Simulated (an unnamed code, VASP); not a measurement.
## Two plane-wave programs on Ca2TiCl2O2

```xyz
7
Lattice="0.0000 3.8787 0.0000 3.8787 0.0000 0.0000 1.9393 1.9393 -7.5121" Properties=species:S:1:pos:R:3 pbc="T T T"
Ti    0.0000    0.0000    0.0000
O     0.0000    1.9393    0.0000
O     1.9393    0.0000    0.0000
Ca    1.9393    1.9393   -1.5670
Ca    3.8787    3.8787   -5.9451
Cl    1.9393    1.9393   -4.7687
Cl    3.8787    3.8787   -2.7434
```

Alike in both runs: task single point; functional r2SCAN; k mesh 9 × 9 × 9; occupations fermi-dirac, width 0.0249 eV; no spin polarisation.

|  | VASP | unnamed code |
| --- | --- | --- |
| version | VASP 6.6.1 | unnamed code |
| potentials or method | VASP PAW PBE potentials, release 64 (Ti_sv, O, Ca_sv, Cl) | PAW plane waves |
| plane-wave cutoff (eV) | 520 | 500 |
| valence electrons in the cell | 58 | 58 |

```tsv
	VASP	unnamed code	unnamed code less VASP
pressure (GPa)	4.5	3.9	-0.59
traceless stress, the component that is largest in VASP (GPa)	-6.80	-6.59	+0.211
rms of the force components (eV/Å)	0.173	0.177	+0.0036
```

VASP's potentials were made for PBE, not for r2SCAN. Atom by atom the forces differ by 0.024 eV/Å (rms over components).
